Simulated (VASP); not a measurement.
# LiHF2 (P1) in VASP: a series of runs

LiHF2 is run at these levels: LDA; tasks: single point.

Program: VASP 6.6.1. These are calculated values, not measurements. Logs are shortened: lines on timing, memory, paths and dates and some standing lists are left out, and cuts for length are marked.

## 1. The cell of the first run

The typed cell holds 4 atoms: a = 2.884 Å, b = 2.884 Å, c = 5.434 Å, α = 121.56°, β = 121.56°, γ = 60.01°.

## 2. Single point, LDA (all F atoms moved -0.300 Å, as atom 3 along Cartesian [1 -1 0])

File INCAR:

```
SYSTEM = LiHF2
PREC = Accurate
ENCUT = 520
EDIFF = 1E-7
ISMEAR = 0
SIGMA = 0.05
LREAL = .False.
LASPH = .True.
NELM = 100
ALGO = Normal
ISIF = 2
LWAVE = .False.
LCHARG = .True.
GGA = CA
LELF = .True.
LVHAR = .True.
NBANDS = 17
```

File KPOINTS:

```
regular mesh
0
Gamma
  10 10 6
  0 0 0
```

File POSCAR:

```
LiHF2
1.0
    2.4860430577     -1.4422541094     -0.2374651971
    2.4860430577      1.4422541094     -0.2374651971
   -2.8576321075      0.0000000000      4.6222088918
Li H F
1 1 2
Direct
    0.0000000000      0.0000000000      0.0000000000
    0.0000000000      0.0000000000      0.5000000000
    0.0583233917      0.2054070665      0.7577485457
    0.7039084817      0.8509921565      0.2329336577
```

Potentials or basis: VASP PAW LDA potentials, release 64 (Li_sv, H, F).

Run with:

```sh
$ cat potpaw_LDA.64/Li_sv/POTCAR potpaw_LDA.64/H/POTCAR potpaw_LDA.64/F/POTCAR > POTCAR
$ mpirun -np 1 vasp_std > vasp.out
```

OUTCAR:

```text
SYSTEM = LiHF2
   PREC = Accurate
   ENCUT = 520
   EDIFF = 1E-7
   ISMEAR = 0
   LREAL = .False.
   LASPH = .True.
   NELM = 100
   ISIF = 2
   GGA = CA

 ion  position               nearest neighbor table
   1  0.000  0.000  0.000-   4 1.71   3 1.81   3 1.92   4 2.03   4 2.14   3 2.22
   2  0.000  0.000  0.500-   3 1.15   4 1.20
   3  0.058  0.205  0.758-   2 1.15   1 1.81   1 1.92   1 2.22
   4  0.704  0.851  0.233-   2 1.20   1 1.71   1 2.03   1 2.14

  Warning from LATTYP: Got some problem with cell dimensions!
  Tried to take original basis but could not verify dimensions!
  LATTYP: Found a base centered monoclinic cell.
 ALAT       =     4.9947171310
 B/A-ratio  =     0.5775118276
 C/A-ratio  =     0.9320236272
 COS(beta)  =    -0.3674439595

  Lattice vectors:

 A1 = (  -2.4860430577,   1.4422541094,   0.2374651971)
 A2 = (  -2.4860430577,  -1.4422541094,   0.2374651971)
 A3 = (   2.1144540079,   0.0000000000,   4.1472784976)

Analysis of symmetry for initial positions (statically):
=====================================================================
 Subroutine PRICEL returns:
 Original cell was already a primitive cell.

 Routine SETGRP: Setting up the symmetry group for a
 base centered monoclinic supercell.

 Subroutine GETGRP returns: Found  1 space group operations
 (whereof  1 operations were pure point group operations)
 out of a pool of  4 trial point group operations.

The static configuration has the point symmetry C_1 .

Analysis of symmetry for dynamics (positions and initial velocities):
=====================================================================
 Subroutine PRICEL returns:
 Original cell was already a primitive cell.

 Routine SETGRP: Setting up the symmetry group for a
 base centered monoclinic supercell.

 Subroutine GETGRP returns: Found  1 space group operations
 (whereof  1 operations were pure point group operations)
 out of a pool of  4 trial point group operations.

The dynamic configuration has the point symmetry C_1 .

 Subroutine INISYM returns: Found  1 space group operations
 (whereof  1 operations are pure point group operations),
 and found     1 'primitive' translations

----------------------------------------------------------------------------------------

                                     Primitive cell

  volume of cell :      31.1885

[... 88 lines left out ...]
   LSORBIT =      F    spin-orbit coupling
   LASPH  =      T    aspherical Exc in radial PAW
   ENCUT  =  520.0 eV  38.22 Ry    6.18 a.u.   5.36  5.36 10.10*2*pi/ulx,y,z
   NELM   =    100;   NELMIN=  2; NELMDL= -5     # of ELM steps
   EDIFF  = 0.1E-06   stopping-criterion for ELM
   LREAL  =      F    real-space projection
   EDIFFG = 0.1E-05   stopping-criterion for IOM
   NSW    =      0    number of steps for IOM
   IBRION =     -1    ionic relax: 0-MD 1-quasi-New 2-CG
   NFREE  =      0    steps in history (QN), initial steepest desc. (CG)
   ISIF   =      2    stress and relaxation
   ISYM   =      2    0-nonsym 1-usesym 2-fastsym
   POTIM  = 0.5000    time-step for ionic-motion
   TEBEG  =    0.0;   TEEND  =   0.0 temperature during run
   PSTRESS=    0.0 pullay stress
   NELECT =      18.0000    total number of electrons
   NUPDOWN=      -1.0000    fix difference up-down
   EMIN   =  10.00;   EMAX   =-10.00  energy-range for DOS
   EFERMI =   0.00;   METHOD = LEGACY
   ISMEAR =     0;   SIGMA  =   0.05  broadening in eV -4-tet -1-fermi 0-gaus
   EFERMI_NEDOS =   21; number of points for ismear=-14 and -15
   IALGO  =     38    algorithm
   IMIX   =      4    mixing-type and parameters
     AMIX     =   0.40;   BMIX     =  1.00
     AMIX_MAG =   1.60;   BMIX_MAG =  1.00
  volume/ion in A,a.u.               =       7.80        52.62
  Fermi-wavevector in a.u.,A,eV,Ry     =   1.363015  2.575725 25.277050  1.857811
  Thomas-Fermi vector in A             =   2.489455
   LORBIT       =      0    0 simple, 1 ext, 2 COOP (PROOUT), +10 PAW based schemes
   GGA     = CA    functional components
   LHFCALC =     F    Hartree Fock is set to
   AEXX    =    0.0000 exact exchange contribution
   IVDW    =     0    specifies the selected vdW correction
   LEPSILON=     F    determine dielectric tensor
   LRPA    =     F    only Hartree local field effects (RPA)
 non-spin polarized calculation
 Gauss-broadening in eV      SIGMA  =   0.05
  energy-cutoff  :      520.00
  volume of cell :       31.19
 maximum number of plane-waves:       864
 NGX is ok and might be reduce to    24
   NGX = 11   NGY = 11   NGZ = 21

 number of electron      17.9999991 magnetization

 Free energy of the ion-electron system (eV)
  ---------------------------------------------------
  ext. energy  EPLUGINS =         0.00000000
  ---------------------------------------------------
  free energy    TOTEN  =       -19.49179546 eV

  energy without entropy =      -19.49179546  energy(sigma->0) =      -19.49179546

 E-fermi :  -2.2343     XC(G=0): -10.2062

 val. band max:       -2.4667984866   @ k =   0.0000   0.0000   0.0000
 cond. band min:       5.2530370327   @ k =   0.0000   0.0000   0.0000
 fundamental gap:      7.7198355193
 Fermi energy:        -2.2343406044

 k-point     1 :       0.0000    0.0000    0.0000
  band No.  band energies     occupation
      1     -41.8163      2.00000
      2     -23.3651      2.00000
      3     -21.8987      2.00000
      4      -8.3227      2.00000
      5      -3.3362      2.00000
      6      -3.1403      2.00000
[... 457 lines left out ...]
      4      -7.7437      2.00000
      5      -4.8534      2.00000
      6      -4.3670      2.00000
[... 9 lines left out ...]
     16      19.5207      0.00000
     17      21.9994      0.00000

 [... further k-points ...]
[... 5 lines left out ...]
  --------------------------------------------------------------------------------------
  -------------------------------------------------------------------------------------
  Total        0.0546421      0.1848388     -0.1735482     -0.0371524     -0.5799705      0.0193772
  in kB        2.8070058      9.4953042     -8.9152973     -1.9085469    -29.7935127      0.9954199
  external PRESSURE =       1.1290042 kB  Pullay stress =       0.0000000 kB

 VOLUME and BASIS-vectors are now :
 -----------------------------------------------------------------------------
  energy-cutoff  :      520.00
  volume of cell :       31.19
      direct lattice vectors                 reciprocal lattice vectors
     2.486043058 -1.442254109 -0.237465197     0.213745303 -0.346679546  0.132145789
     2.486043058  1.442254109 -0.237465197     0.213745303  0.346679546  0.132145789
    -2.857632108  0.000000000  4.622208892     0.021962257  0.000000000  0.229924713

 POSITION                                       TOTAL-FORCE (eV/Angst)
 -----------------------------------------------------------------------------------
      0.00000      0.00000      0.00000        -0.646004      0.690846     -0.125711
     -1.42882      0.00000      2.31110        -0.983247      0.988869      0.050543
     -1.50972      0.21213      3.43985         0.721822     -0.532786     -0.577032
      3.19991      0.21213      0.70743         0.907430     -1.146929      0.652200
 -----------------------------------------------------------------------------------
    total drift:                               -0.000190      0.000220      0.000690

  FREE ENERGIE OF THE ION-ELECTRON SYSTEM (eV)
  ---------------------------------------------------
  free  energy   TOTEN  =       -19.4917954594 eV

  energy  without entropy=      -19.4917954594  energy(sigma->0) =      -19.49179546
```

It took 84 s on 1 thread of Intel Xeon Platinum 8488C (Sapphire Rapids), shared host; peak memory 0.24 GiB.

What came out:

- Free energy: -19.4918 eV
- Largest force: 1.601 eV/Å
- Band gap on the k mesh: 7.72 eV, direct

Forces in eV/Å, atoms in the order of the input:
```
Li  -0.646  0.691 -0.126
H   -0.983  0.989  0.051
F    0.722 -0.533 -0.577
F    0.907 -1.147  0.652
```

Caveat: the cell differs from its parent crystal (all F atoms moved -0.300 Å, as atom 3 along Cartesian [1 -1 0]); the cutoff is under 1.25 times the usual one of these potentials, so pressure, stress and relaxed cells hold a basis-set (Pulay) error; forces of over 1 eV/Å act on the atoms, so gaps and moduli don't describe the material at rest. A k mesh can miss the band edges.

## 3. Single point, LDA (all F atoms moved -0.150 Å, as atom 3 along Cartesian [1 -1 0])

File INCAR:

```
SYSTEM = LiHF2
  PREC = Accurate
  ENCUT = 520
  EDIFF = 1E-6
  ISMEAR = 0
  SIGMA = 0.05
  LREAL = .False.
  LASPH = .True.
  NELM = 100
  ALGO = Normal
  ISIF = 2
  LWAVE = .False.
  LCHARG = .False.
  NBANDS = 17
```

KPOINTS is that of step 2.

POSCAR, as its differences from that of step 2:

```diff
@@ -10,3 +10,3 @@
     0.0000000000      0.0000000000      0.5000000000
-    0.0583233917      0.2054070665      0.7577485457
-    0.7039084817      0.8509921565      0.2329336577
+    0.1177654234      0.1913072607      0.7600779948
+    0.7633505134      0.8368923507      0.2352631068
```

Potentials or basis: VASP PAW LDA potentials, release 64 (Li_sv, H, F).

Run with:

```sh
$ cat potpaw_LDA.64/Li_sv/POTCAR potpaw_LDA.64/H/POTCAR potpaw_LDA.64/F/POTCAR > POTCAR
$ mpirun -np 1 vasp_std > vasp.out
```

It took 89 s on 1 thread of Intel Xeon Platinum 8488C (Sapphire Rapids), shared host; peak memory 0.22 GiB.

It converged, with:

| Quantity | Value |
| --- | --- |
| Free energy | -19.7423 eV |
| Largest force | 0.656 eV/Å |
| Band gap on the k mesh | 8.11 eV, indirect (least direct gap 8.18 eV) |

Forces on the atoms (eV/Å):
```
Li  -0.278  0.286  0.007
H   -0.465  0.462 -0.034
F    0.354 -0.298 -0.078
F    0.389 -0.450  0.106
```

Levels at points of the mesh, in eV from the valence-band top:
```csv
k point,band 5,band 6,band 7,band 8,band 9,band 10,band 11,band 12,band 13,band 14
"(0.00, 0.00, 0.00)",-0.53,-0.47,-0.42,-0.20,-0.07,8.11,12.94,16.90,18.56,20.32
"(0.50, 0.00, 0.00)",-2.86,-1.79,-1.30,-1.18,-0.18,13.02,14.07,14.56,16.52,18.71
"(0.00, 0.50, 0.00)",-2.91,-1.78,-1.25,-1.25,-0.16,13.45,13.94,14.34,16.29,18.08
"(0.50, 0.50, 0.00)",-2.90,-1.73,-1.27,-1.19,-0.18,13.13,14.09,14.43,16.40,18.27
"(0.00, 0.00, 0.50)",-1.99,-0.65,-0.64,-0.02,0.00,9.00,12.55,15.65,19.90,20.06
"(0.50, 0.00, 0.50)",-2.80,-1.72,-0.91,-0.63,-0.52,11.61,13.45,16.44,17.36,18.69
"(0.00, 0.50, 0.50)",-2.77,-1.72,-0.96,-0.65,-0.47,11.54,13.58,16.50,17.80,18.06
"(0.50, 0.50, 0.50)",-2.77,-1.77,-0.92,-0.66,-0.51,11.61,13.52,16.53,17.48,18.33
```

Caveat: the cell differs from its parent crystal (all F atoms moved -0.150 Å, as atom 3 along Cartesian [1 -1 0]); the cutoff is under 1.25 times the usual one of these potentials, so pressure, stress and relaxed cells hold a basis-set (Pulay) error. A k mesh can miss the band edges.

## 4. Single point, LDA (all F atoms moved +0.225 Å, as atom 3 along Cartesian [1 -1 0])

File INCAR:

```
ALGO = Normal
EDIFF = 1E-7
ENCUT = 520
ISIF = 2
ISMEAR = 0
LASPH = T
LCHARG = F
LREAL = F
LWAVE = F
NBANDS = 17
NELM = 100
PREC = Accurate
SIGMA = 0.05
```

File KPOINTS:

```
k-points
0
Gamma
  10 10 6
```

POSCAR, as its differences from that of step 3:

```diff
@@ -10,3 +10,3 @@
     0.0000000000      0.0000000000      0.5000000000
-    0.1177654234      0.1913072607      0.7600779948
-    0.7633505134      0.8368923507      0.2352631068
+    0.2663705025      0.1560577464      0.7659016177
+    0.9119555925      0.8016428364      0.2410867297
```

Run with:

```sh
$ cat potpaw_LDA.64/Li_sv/POTCAR potpaw_LDA.64/H/POTCAR potpaw_LDA.64/F/POTCAR > POTCAR
$ mpirun -np 1 vasp_std > vasp.out
```

It took 77 s on 1 thread of Intel Xeon Platinum 8488C (Sapphire Rapids), shared host; peak memory 0.24 GiB.

The run converged. Its results:

| Property | Result |
| --- | --- |
| Free energy | -19.6411 eV |
| Largest force | 1.045 eV/Å |
| Band gap on the k mesh | 7.97 eV, direct |

Forces on the atoms (eV/Å):
```
Li   0.445 -0.465  0.032
H    0.716 -0.716  0.011
F   -0.631  0.762 -0.338
F   -0.530  0.420  0.295
```

Levels at points of the mesh, in eV from the valence-band top:
```csv
k point,band 7,band 8,band 9,band 10,band 11,band 12
"(0.00, 0.00, 0.00)",-0.46,-0.20,0.00,7.97,12.92,16.51
"(0.50, 0.00, 0.00)",-1.34,-1.16,-0.20,12.51,13.95,14.62
"(0.00, 0.50, 0.00)",-1.31,-1.23,-0.17,13.23,13.70,14.32
"(0.50, 0.50, 0.00)",-1.28,-1.21,-0.20,12.72,13.97,14.42
"(0.00, 0.00, 0.50)",-0.68,-0.06,-0.01,8.90,12.40,15.45
"(0.50, 0.00, 0.50)",-0.98,-0.63,-0.48,11.47,13.23,16.32
"(0.00, 0.50, 0.50)",-1.05,-0.67,-0.40,11.32,13.50,16.48
"(0.50, 0.50, 0.50)",-0.99,-0.69,-0.46,11.44,13.36,16.46
```

Caveat: the cell differs from its parent crystal (all F atoms moved +0.225 Å, as atom 3 along Cartesian [1 -1 0]); the cutoff is under 1.25 times the usual one of these potentials, so pressure, stress and relaxed cells hold a basis-set (Pulay) error; forces of over 1 eV/Å act on the atoms, so gaps and moduli don't describe the material at rest.
